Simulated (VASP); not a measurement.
# ZnCl3 (P6_3/m) in VASP: further runs, part 2 of 2

VASP 6.6.1. The steps go on from the part before.

**3. Single point, PBE**

This run uses another cell than the first one, of 31.50 Å³/atom.

INCAR

```
PREC = Accurate ; ENCUT = 520
EDIFF = 1E-6 ; ISMEAR = -1
SIGMA = 0.05 ; LREAL = F
LASPH = T ; NELM = 100
ALGO = Normal ; ISIF = 2
LWAVE = F ; LCHARG = F
GGA = PE ; NBANDS = 43
```

KPOINTS

```
Automatic mesh
0
Gamma
  3 3 9
```

POSCAR

```
ZnCl3
1.0
    9.9347434653      0.0000000000      0.0000000000
   -4.9673717326      8.6037402210      0.0000000000
    0.0000000000      0.0000000000      2.9478430092
Zn Cl
2 6
Direct
    0.6666666667      0.3333333333      0.7500000000
    0.3333333333      0.6666666667      0.2500000000
    0.1625209900      0.4434850000      0.7500000000
    0.8374790100      0.5565150000      0.2500000000
    0.4434850000      0.2809640100      0.2500000000
    0.2809640100      0.8374790100      0.7500000000
    0.5565150000      0.7190359900      0.7500000000
    0.7190359900      0.1625209900      0.2500000000
```

Potentials or basis: VASP PAW PBE potentials, release 64 (Zn, Cl).

The run is started by

```
$ cat potpaw_PBE.64/Zn/POTCAR potpaw_PBE.64/Cl/POTCAR > POTCAR
$ mpirun -np 1 vasp_std > vasp.out
```

OUTCAR:

```text
PREC = Accurate
   ENCUT = 520
   EDIFF = 1E-6
   ISMEAR = -1
   LREAL = F
   LASPH = T
   NELM = 100
   ISIF = 2
   GGA = PE

 ion  position               nearest neighbor table
   1  0.667  0.333  0.750-   8 2.49   8 2.49   4 2.49   4 2.49   5 2.49   5 2.49
   2  0.333  0.667  0.250-   6 2.49   6 2.49   3 2.49   3 2.49   7 2.49   7 2.49
   3  0.163  0.443  0.750-   2 2.49   2 2.49
   4  0.837  0.557  0.250-   1 2.49   1 2.49
   5  0.443  0.281  0.250-   1 2.49   1 2.49
   6  0.281  0.837  0.750-   2 2.49   2 2.49
   7  0.557  0.719  0.750-   2 2.49   2 2.49
   8  0.719  0.163  0.250-   1 2.49   1 2.49

  LATTYP: Found a hexagonal cell.
 ALAT       =     9.9347434653
 C/A-ratio  =     0.2967205967

  Lattice vectors:

 A1 = (   9.9347434653,   0.0000000000,   0.0000000000)
 A2 = (  -4.9673717326,   8.6037402210,   0.0000000000)
 A3 = (   0.0000000000,   0.0000000000,   2.9478430092)

Analysis of symmetry for initial positions (statically):
=====================================================================
 Subroutine PRICEL returns:
 Original cell was already a primitive cell.

 Routine SETGRP: Setting up the symmetry group for a
 hexagonal supercell.

 Subroutine GETGRP returns: Found 12 space group operations
 (whereof  6 operations were pure point group operations)
 out of a pool of 24 trial point group operations.

The static configuration has the point symmetry S_6 .
 The point group associated with its full space group is C_6h.

Analysis of symmetry for dynamics (positions and initial velocities):
=====================================================================
[... 125 lines left out ...]
   NUPDOWN=      -1.0000    fix difference up-down
   EMIN   =  10.00;   EMAX   =-10.00  energy-range for DOS
   EFERMI =   0.00;   METHOD = LEGACY
   ISMEAR =    -1;   SIGMA  =   0.05  broadening in eV -4-tet -1-fermi 0-gaus
   EFERMI_NEDOS =   21; number of points for ismear=-14 and -15
   IALGO  =     38    algorithm
   IMIX   =      4    mixing-type and parameters
     AMIX     =   0.40;   BMIX     =  1.00
     AMIX_MAG =   1.60;   BMIX_MAG =  1.00
  volume/ion in A,a.u.               =      31.50       212.55
  Fermi-wavevector in a.u.,A,eV,Ry     =   1.047466  1.979424 14.928116  1.097186
  Thomas-Fermi vector in A             =   2.182348
   LORBIT       =      0    0 simple, 1 ext, 2 COOP (PROOUT), +10 PAW based schemes
   GGA     = PE    functional components
[... 5 lines left out ...]
 non-spin polarized calculation
  energy-cutoff  :      520.00
  volume of cell :      251.97
 maximum number of plane-waves:      6845
 NGX is ok and might be reduce to    80

 number of electron      66.0000003 magnetization

 Free energy of the ion-electron system (eV)
  ---------------------------------------------------
  ext. energy  EPLUGINS =         0.00000000
  ---------------------------------------------------
  free energy    TOTEN  =       -17.41769852 eV

  energy without entropy =      -17.35676074  energy(sigma->0) =      -17.38722963

 E-fermi :  -1.8060     XC(G=0):  -7.1226

 val. band max:       -1.8103405576   @ k =   0.3333   0.3333   0.1111
 cond. band min:      -1.6483276299   @ k =   0.0000   0.0000   0.0000
 fundamental gap:      0.1620129277
 Fermi energy:        -1.8059631001

 k-point     1 :       0.0000    0.0000    0.0000
  band No.  band energies     occupation
      1     -16.3315      2.00000
      2     -16.2178      2.00000
      3     -15.8454      2.00000
      4     -15.8454      2.00000
      5     -15.8453      2.00000
      6     -15.8453      2.00000
[... 679 lines left out ...]
     42       5.7303      0.00000
     43       7.6281      0.00000

------------------------ aborting loop because EDIFF is reached ----------------------------------------

  FORCE on cell =-STRESS in cart. coord.  units (eV):
  Direction    XX          YY          ZZ          XY          YZ          ZX
  --------------------------------------------------------------------------------------
  -------------------------------------------------------------------------------------
  Total       -1.2981541     -1.2981541     -0.4025397      0.0000000      0.0000000      0.0000000
  in kB       -8.2544572     -8.2544572     -2.5595936      0.0000002      0.0000000      0.0000000
  external PRESSURE =      -6.3561694 kB  Pullay stress =       0.0000000 kB

 VOLUME and BASIS-vectors are now :
 -----------------------------------------------------------------------------
  energy-cutoff  :      520.00
  volume of cell :      251.97
      direct lattice vectors                 reciprocal lattice vectors
     9.934743465  0.000000000  0.000000000     0.100656852  0.058114260  0.000000000
    -4.967371733  8.603740221  0.000000000     0.000000000  0.116228521  0.000000000
     0.000000000  0.000000000  2.947843009     0.000000000  0.000000000  0.339231091

 POSITION                                       TOTAL-FORCE (eV/Angst)
 -----------------------------------------------------------------------------------
      4.96737      2.86791      2.21088        -0.000000     -0.000000     -0.000000
     -0.00000      5.73583      0.73696         0.000000      0.000000     -0.000000
     -0.58835      3.81563      2.21088         0.087737      0.249597     -0.000000
      5.55572      4.78811      0.73696        -0.087737     -0.249597      0.000000
      3.01026      2.41734      0.73696         0.260026      0.048816     -0.000000
     -1.36876      7.20545      2.21088         0.172289     -0.200781      0.000000
      1.95711      6.18640      2.21088        -0.260026     -0.048816      0.000000
      6.33614      1.39829      0.73696        -0.172289      0.200781     -0.000000
 -----------------------------------------------------------------------------------
    total drift:                                0.000000     -0.000000     -0.000000

  FREE ENERGIE OF THE ION-ELECTRON SYSTEM (eV)
  ---------------------------------------------------
  free  energy   TOTEN  =       -17.4176985179 eV

  energy  without entropy=      -17.3567607352  energy(sigma->0) =      -17.38722963
```

Run time: 2.3 min. Hardware: 1 thread of AMD EPYC 9R45 (Zen 5), shared host; peak memory 0.39 GiB.

Results:

```yaml
Free_energy: -17.4177 eV
Pressure: -0.6 GPa
Largest_force: 0.265 eV/Å
Band_gap_on_the_k_mesh: zero (bands 33 and 34 overlap by 1.46 eV)
```

Forces in eV/Å, atoms in the order of the input:
```
Zn   0.000  0.000  0.000
Zn   0.000  0.000  0.000
Cl   0.088  0.250  0.000
Cl  -0.088 -0.250  0.000
Cl   0.260  0.049  0.000
Cl   0.172 -0.201  0.000
Cl  -0.260 -0.049  0.000
Cl  -0.172  0.201  0.000
```

Levels at points of the mesh, in eV from the Fermi level:
```
           k point  band 30  band 31  band 32  band 33  band 34  band 35  band 36  band 37  band 38  band 39
(0.00, 0.00, 0.00)     0.22     0.60     0.60     0.60     0.60     4.02     4.65     7.31     7.31     7.52
```

**4. Single point, PBE**

This run uses another cell than the first one, of 32.10 Å³/atom.

INCAR

```
PREC     = Accurate       # precision mode
ENCUT    = 520            # plane-wave cutoff, eV
EDIFF    = 1E-6           # SCF threshold, eV
ISMEAR   = -1             # smearing method
SIGMA    = 0.05           # smearing width, eV
LREAL    = False          # projectors in reciprocal space
LASPH    = True           # aspherical terms in the spheres
NELM     = 80             # most SCF steps
ALGO     = Normal         # electronic algorithm
ISIF     = 2              # what is computed and relaxed
LWAVE    = False          # write WAVECAR
LCHARG   = True           # write CHGCAR
GGA      = PE             # functional
LELF     = True           # ELF
LVHAR    = True         
NBANDS   = 43             # bands
```

KPOINTS

```
regular mesh
0
Gamma
  3 3 9
```

Changes to POSCAR since step 3:

```diff
@@ -2,5 +2,5 @@
 1.0
-    9.9347434653      0.0000000000      0.0000000000
-   -4.9673717326      8.6037402210      0.0000000000
-    0.0000000000      0.0000000000      2.9478430092
+    9.9980237922      0.0000000000      0.0000000000
+   -4.9990118961      8.6585425916      0.0000000000
+    0.0000000000      0.0000000000      2.9666195855
 Zn Cl
```

The run is started by

```
$ cat potpaw_PBE.64/Zn/POTCAR potpaw_PBE.64/Cl/POTCAR > POTCAR
$ mpirun -np 1 vasp_std > vasp.out
```

It took 2.3 min on 1 thread of AMD EPYC 9R45 (Zen 5), shared host; peak memory 0.39 GiB.

It converged, with:

```
Free energy            : -17.3916 eV
Pressure               : -1.2 GPa
Largest force          : 0.371 eV/Å
Band gap on the k mesh : zero (bands 33 and 34 overlap by 1.41 eV)
```

Forces in eV/Å, atoms in the order of the input:
```
Zn   0.000  0.000  0.000
Zn   0.000  0.000  0.000
Cl   0.118  0.352  0.000
Cl  -0.118 -0.352  0.000
Cl   0.364  0.074  0.000
Cl   0.246 -0.278  0.000
Cl  -0.364 -0.074  0.000
Cl  -0.246  0.278  0.000
```

Stress tensor (GPa, compression positive):
```
-1.25  0.00  0.00
 0.00 -1.25  0.00
 0.00  0.00 -0.99
```

Levels at points of the mesh, in eV from the Fermi level:
| k point | band 30 | band 31 | band 32 | band 33 | band 34 | band 35 | band 36 | band 37 | band 38 | band 39 |
| --- | --- | --- | --- | --- | --- | --- | --- | --- | --- | --- |
| (0.00, 0.00, 0.00) | 0.22 | 0.58 | 0.58 | 0.58 | 0.58 | 3.96 | 4.55 | 7.30 | 7.30 | 7.51 |

**5. Overview**

| cell | gap on the mesh (eV) | pressure (GPa) | largest force (eV/Å) |
| --- | --- | --- | --- |
| a = 9.871, b = 9.871, c = 2.929 Å, angles 90.0, 90.0, 120.0°, 8 atoms | none | 0.0 | 0.15 |
| a = 9.935, b = 9.935, c = 2.948 Å, angles 90.0, 90.0, 120.0°, 8 atoms | none | -0.6 | 0.26 |
| a = 9.998, b = 9.998, c = 2.967 Å, angles 90.0, 90.0, 120.0°, 8 atoms | none | -1.2 | 0.37 |

Alike in all rows: task single point; level PBE; potentials or basis VASP PAW PBE potentials, release 64 (Zn, Cl); no spin polarisation; k mesh 3 × 3 × 9; cutoff (eV) 520; smearing fermi-dirac 0.05 eV.

Absolute energies hang on the potentials; compare differences alone.

The gap in the log of VASP goes by the Fermi energy; the results here count the filled bands.